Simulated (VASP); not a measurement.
# Ca8S in VASP: single point with PBE

Aim: the single point of Ca8S with PBE.

Program: VASP 6.6.1. These are calculated values, not measurements. Logs are shortened: lines on timing, memory, paths and dates and some standing lists are left out, and cuts for length are marked.

## 1. The cell of the first run

The cell holds a slab with vacuum, 9 atoms: a = 7.813 Å, b = 7.813 Å, c = 18.498 Å, α = 90.00°, β = 90.00°, γ = 120.00°.

## 2. Single point, PBE

Contents of INCAR:

```
SYSTEM = Ca8S
PREC = Accurate ; ENCUT = 520
EDIFF = 1E-6 ; ISMEAR = 0
SIGMA = 0.1 ; LREAL = .False.
LASPH = .True. ; NELM = 60
ALGO = Normal ; ISIF = 2
LWAVE = .False. ; LCHARG = .False.
LDIPOL = .True. ; IDIPOL = 3
DIPOL = 0.5 0.5 0.319 ; GGA = PE
NBANDS = 53
```

Contents of KPOINTS:

```
Automatic mesh
0
Gamma
  6 6 1
  0 0 0
```

Contents of POSCAR:

```
Ca8S
1.0
    7.8132359333      0.0000000000      0.0000000000
   -3.9066179666      6.7664608040      0.0000000000
    0.0000000000      0.0000000000     18.4977494667
Ca S
8 1
Direct
    0.3333333333      0.1666666667      0.2162425222
    0.3333333333      0.6666666667      0.2162425222
    0.8333333334      0.1666666667      0.2162425222
    0.8333333333      0.6666666667      0.2162425222
    0.1666666667      0.3333333333      0.3783027486
    0.1666666667      0.8333333333      0.3783027486
    0.6666666666      0.3333333333      0.3783027486
    0.6666666666      0.8333333333      0.3783027486
    0.2500000000      0.5000000000      0.4928426171
```

Potentials or basis: VASP PAW PBE potentials, release 64 (Ca_sv, S).

The run is started by

```console
$ cat potpaw_PBE.64/Ca_sv/POTCAR potpaw_PBE.64/S/POTCAR > POTCAR
$ mpirun -np 1 vasp_std > vasp.out
```

OUTCAR:

```text
SYSTEM = Ca8S
   PREC = Accurate
   ENCUT = 520
   EDIFF = 1E-6
   ISMEAR = 0
   LREAL = .False.
   LASPH = .True.
   NELM = 60
   ISIF = 2
   GGA = PE

 ion  position               nearest neighbor table
   1  0.333  0.167  0.216-
   2  0.333  0.667  0.216-
   3  0.833  0.167  0.216-
   4  0.833  0.667  0.216-
   5  0.167  0.333  0.378-   9 2.40
   6  0.167  0.833  0.378-
   7  0.667  0.333  0.378-
   8  0.667  0.833  0.378-
   9  0.250  0.500  0.493-   5 2.40

  LATTYP: Found a hexagonal cell.
 ALAT       =     7.8132359333
 C/A-ratio  =     2.3674889156

  Lattice vectors:

 A1 = (   7.8132359333,   0.0000000000,   0.0000000000)
 A2 = (  -3.9066179666,   6.7664608040,   0.0000000000)
 A3 = (   0.0000000000,   0.0000000000,  18.4977494667)

Analysis of symmetry for initial positions (statically):
=====================================================================
 Subroutine PRICEL returns:
 Original cell was already a primitive cell.

 Routine SETGRP: Setting up the symmetry group for a
 hexagonal supercell.

 Subroutine GETGRP returns: Found  2 space group operations
 (whereof  2 operations were pure point group operations)
 out of a pool of 24 trial point group operations.

The static configuration has the point symmetry C_1h.

Analysis of symmetry for dynamics (positions and initial velocities):
=====================================================================
 Subroutine PRICEL returns:
 Original cell was already a primitive cell.

 Routine SETGRP: Setting up the symmetry group for a
 hexagonal supercell.

 Subroutine GETGRP returns: Found  2 space group operations
 (whereof  2 operations were pure point group operations)
 out of a pool of 24 trial point group operations.

The dynamic configuration has the point symmetry C_1h.

 Subroutine INISYM returns: Found  2 space group operations
 (whereof  2 operations are pure point group operations),
 and found     1 'primitive' translations

----------------------------------------------------------------------------------------

                                     Primitive cell

  volume of cell :     977.9382

  direct lattice vectors                    reciprocal lattice vectors
     7.813235933  0.000000000  0.000000000     0.127987944  0.073893874  0.000000000
    -3.906617967  6.766460804  0.000000000     0.000000000  0.147787747  0.000000000
     0.000000000  0.000000000 18.497749467     0.000000000  0.000000000  0.054060631

  length of vectors
     7.813235933  7.813235933 18.497749467     0.147787747  0.147787747  0.054060631

  position of ions in fractional coordinates (direct lattice)
     0.333333333  0.166666667  0.216242522
     0.333333333  0.666666667  0.216242522
     0.833333333  0.166666667  0.216242522
     0.833333333  0.666666667  0.216242522
     0.166666667  0.333333333  0.378302749
     0.166666667  0.833333333  0.378302749
     0.666666667  0.333333333  0.378302749
     0.666666667  0.833333333  0.378302749
     0.250000000  0.500000000  0.492842617

  ion indices of the primitive-cell ions
   primitive index   ion index
                 1           1
                 2           2
                 3           3
                 4           4
                 5           5
                 6           6
                 7           7
                 8           8
                 9           9

----------------------------------------------------------------------------------------

 KPOINTS: Automatic mesh

Automatic generation of k-mesh.
 Grid dimensions read from file:
 generate k-points for:    6    6    1

 Generating k-lattice:

  Cartesian coordinates                     Fractional coordinates (reciprocal lattice)
     0.021331324  0.012315646  0.000000000     0.166666667  0.000000000  0.000000000
     0.000000000  0.024631291  0.000000000     0.000000000  0.166666667  0.000000000
     0.000000000  0.000000000  0.054060631     0.000000000  0.000000000  1.000000000

  Length of vectors
     0.024631291  0.024631291  0.054060631

  Shift w.r.t. Gamma in fractional coordinates (k-lattice)
     0.000000000  0.000000000  0.000000000

 Subroutine IBZKPT returns following result:
 ===========================================

 Found     13 irreducible k-points:

 Following reciprocal coordinates:
            Coordinates               Weight
  0.000000  0.000000  0.000000      1.000000
  0.166667 -0.000000  0.000000      4.000000
  0.000000  0.166667  0.000000      2.000000
  0.333333 -0.000000  0.000000      4.000000
  0.000000  0.333333  0.000000      2.000000
  0.500000  0.000000  0.000000      2.000000
  0.000000  0.500000  0.000000      1.000000
  0.166667  0.166667  0.000000      4.000000
 -0.333333  0.166667  0.000000      2.000000
  0.333333  0.166667  0.000000      4.000000
 -0.166667  0.500000  0.000000      4.000000
  0.500000  0.333333  0.000000      4.000000
  0.333333  0.333333  0.000000      2.000000
   k-points           NKPTS =     13   k-points in BZ     NKDIM =     13   number of bands    NBANDS=     53
   number of dos      NEDOS =    301   number of ions     NIONS =      9
   total plane-waves  NPLWV = 504000
   dimension x,y,z NGX =    60 NGY =   60 NGZ =  140
   dimension x,y,z NGXF=   120 NGYF=  120 NGZF=  280
   ions per type =               8   1
   NGX,Y,Z   is equivalent  to a cutoff of  12.77, 12.77, 12.58 a.u.
   NGXF,Y,Z  is equivalent  to a cutoff of  25.53, 25.53, 25.16 a.u.
 SYSTEM =  Ca8S
   PREC   = accura    normal or accurate (medium, high low for compatibility)
   ISTART =      0    job   : 0-new  1-cont  2-samecut
   ICHARG =      2    charge: 1-file 2-atom 10-const
   ISPIN  =      1    spin polarized calculation?
   LNONCOLLINEAR =      F non collinear calculations
   LSORBIT =      F    spin-orbit coupling
   LASPH  =      T    aspherical Exc in radial PAW
   ENCUT  =  520.0 eV  38.22 Ry    6.18 a.u.  14.53 14.53 34.39*2*pi/ulx,y,z
   NELM   =     60;   NELMIN=  2; NELMDL= -5     # of ELM steps
   EDIFF  = 0.1E-05   stopping-criterion for ELM
   LREAL  =      F    real-space projection
   EDIFFG = 0.1E-04   stopping-criterion for IOM
   NSW    =      0    number of steps for IOM
   IBRION =     -1    ionic relax: 0-MD 1-quasi-New 2-CG
   NFREE  =      0    steps in history (QN), initial steepest desc. (CG)
   ISIF   =      2    stress and relaxation
   ISYM   =      2    0-nonsym 1-usesym 2-fastsym
   POTIM  = 0.5000    time-step for ionic-motion
   TEBEG  =    0.0;   TEEND  =   0.0 temperature during run
   PSTRESS=    0.0 pullay stress
   NELECT =      86.0000    total number of electrons
   NUPDOWN=      -1.0000    fix difference up-down
   EMIN   =  10.00;   EMAX   =-10.00  energy-range for DOS
   EFERMI =   0.00;   METHOD = LEGACY
   ISMEAR =     0;   SIGMA  =   0.10  broadening in eV -4-tet -1-fermi 0-gaus
   EFERMI_NEDOS =   21; number of points for ismear=-14 and -15
   IALGO  =     38    algorithm
   IMIX   =      4    mixing-type and parameters
     AMIX     =   0.40;   BMIX     =  1.00
     AMIX_MAG =   1.60;   BMIX_MAG =  1.00
  volume/ion in A,a.u.               =     108.66       733.27
  Fermi-wavevector in a.u.,A,eV,Ry     =   0.728010  1.375739  7.211063  0.529998
  Thomas-Fermi vector in A             =   1.819376
   LORBIT       =      0    0 simple, 1 ext, 2 COOP (PROOUT), +10 PAW based schemes
   GGA     = PE    functional components
   LHFCALC =     F    Hartree Fock is set to
   AEXX    =    0.0000 exact exchange contribution
   IVDW    =     0    specifies the selected vdW correction
   LEPSILON=     F    determine dielectric tensor
   LRPA    =     F    only Hartree local field effects (RPA)
 non-spin polarized calculation
 Gauss-broadening in eV      SIGMA  =   0.10
  energy-cutoff  :      520.00
  volume of cell :      977.94
 maximum number of plane-waves:     26463
 NGX is ok and might be reduce to    60

 number of electron      85.9999987 magnetization

 dipolmoment           0.000000      0.000000      0.534540 electrons x Angstroem

 Free energy of the ion-electron system (eV)
  ---------------------------------------------------
  ext. energy  EPLUGINS =         0.00000000
  ---------------------------------------------------
  free energy    TOTEN  =       -18.22948274 eV

  energy without entropy =      -18.18925430  energy(sigma->0) =      -18.20936852

 E-fermi :  -1.5187     XC(G=0):  -3.6232

 val. band max:       -1.5786776772   @ k =   0.0000   0.1667   0.0000
 cond. band min:      -1.5146508068   @ k =   0.1667   0.1667   0.0000
 fundamental gap:      0.0640268704
 Fermi energy:        -1.5187299968

 k-point     1 :       0.0000    0.0000    0.0000
  band No.  band energies     occupation
      1     -44.0261      2.00000
      2     -43.8832      2.00000
      3     -43.8775      2.00000
      4     -43.8763      2.00000
      5     -43.8317      2.00000
      6     -43.8273      2.00000
[... 45 lines left out ...]
     52      -0.5612      0.00000
     53      -0.3382      0.00000

 k-point     2 :       0.1667   -0.0000    0.0000
  band No.  band energies     occupation
      1     -44.0261      2.00000
      2     -43.8830      2.00000
      3     -43.8777      2.00000
      4     -43.8763      2.00000
      5     -43.8314      2.00000
      6     -43.8276      2.00000
[... 45 lines left out ...]
     52      -0.5598      0.00000
     53      -0.3304      0.00000
[... 558 lines left out ...]
     52      -0.4934      0.00000
     53      -0.3738      0.00000

 k-point    13 :       0.3333    0.3333    0.0000
  band No.  band energies     occupation
      1     -44.0261      2.00000
      2     -43.8823      2.00000
      3     -43.8783      2.00000
      4     -43.8763      2.00000
      5     -43.8307      2.00000
      6     -43.8284      2.00000
[... 45 lines left out ...]
     52      -0.4768      0.00000
     53      -0.3890      0.00000

------------------------ aborting loop because EDIFF is reached ----------------------------------------

 vacuum level on the upper side and lower side of the slab       (xc-potential included)         0.756        -1.063

  FORCE on cell =-STRESS in cart. coord.  units (eV):
  Direction    XX          YY          ZZ          XY          YZ          ZX
  --------------------------------------------------------------------------------------
  -------------------------------------------------------------------------------------
  Total       -1.1236130     -0.0425287      1.3421711     -0.0000000      2.8717631      0.0000000
  in kB       -1.8408396     -0.0696757      2.1989079     -0.0000000      4.7048717      0.0000000
  external PRESSURE =       0.0961309 kB  Pullay stress =       0.0000000 kB

 VOLUME and BASIS-vectors are now :
 -----------------------------------------------------------------------------
  energy-cutoff  :      520.00
  volume of cell :      977.94
      direct lattice vectors                 reciprocal lattice vectors
     7.813235933  0.000000000  0.000000000     0.127987944  0.073893874  0.000000000
    -3.906617967  6.766460804  0.000000000     0.000000000  0.147787747  0.000000000
     0.000000000  0.000000000 18.497749467     0.000000000  0.000000000  0.054060631

 POSITION                                       TOTAL-FORCE (eV/Angst)
 -----------------------------------------------------------------------------------
      1.95331      1.12774      4.00000         0.045010     -0.012518     -0.092789
     -0.00000      4.51097      4.00000         0.000000      0.043362     -0.232891
      5.85993      1.12774      4.00000        -0.045010     -0.012518     -0.092789
      3.90662      4.51097      4.00000        -0.000000     -0.005401     -0.029114
      0.00000      2.25549      6.99775        -0.000000     -0.529195     -0.845465
     -1.95331      5.63872      6.99775         0.372327     -0.487601      0.534016
      3.90662      2.25549      6.99775         0.000000      0.117550      0.203936
      1.95331      5.63872      6.99775        -0.372327     -0.487601      0.534016
      0.00000      3.38323      9.11648         0.000000      1.373921      0.021080
 -----------------------------------------------------------------------------------
    total drift:                                0.000001     -0.000033     -0.000536

  FREE ENERGIE OF THE ION-ELECTRON SYSTEM (eV)
  ---------------------------------------------------
  free  energy   TOTEN  =       -18.2294827419 eV

  energy  without entropy=      -18.1892543035  energy(sigma->0) =      -18.20936852

 vacuum level on the upper side and lower side of the slab         3.068         1.194
```

Wall time 37 min (1 thread of AMD EPYC (Zen 3), shared host); peak memory 1.2 GiB.

What came out:

```
Free energy            : -18.2295 eV
Largest force          : 1.374 eV/Å
Band gap on the k mesh : zero (bands 43 and 44 overlap by 0.52 eV)
```

Forces in eV/Å, atoms in the order of the input:
```
Ca   0.045 -0.013 -0.093
Ca   0.000  0.043 -0.233
Ca  -0.045 -0.013 -0.093
Ca   0.000 -0.005 -0.029
Ca   0.000 -0.529 -0.845
Ca   0.372 -0.488  0.534
Ca   0.000  0.118  0.204
Ca  -0.372 -0.488  0.534
S    0.000  1.374  0.021
```

Levels at points of the mesh, in eV from the Fermi level:
| k point | band 39 | band 40 | band 41 | band 42 | band 43 | band 44 | band 45 | band 46 | band 47 | band 48 |
| --- | --- | --- | --- | --- | --- | --- | --- | --- | --- | --- |
| (0.00, 0.00, 0.00) | -0.72 | -0.70 | -0.67 | -0.53 | -0.48 | -0.28 | 0.26 | 0.35 | 0.37 | 0.49 |
| (0.50, 0.00, 0.00) | -1.17 | -0.93 | -0.80 | -0.60 | 0.25 | 0.31 | 0.38 | 0.47 | 0.56 | 0.63 |
| (0.00, 0.50, 0.00) | -1.16 | -1.02 | -0.82 | -0.58 | 0.24 | 0.32 | 0.42 | 0.43 | 0.54 | 0.63 |

The gap in the log of VASP goes by the Fermi energy; the results here count the filled bands.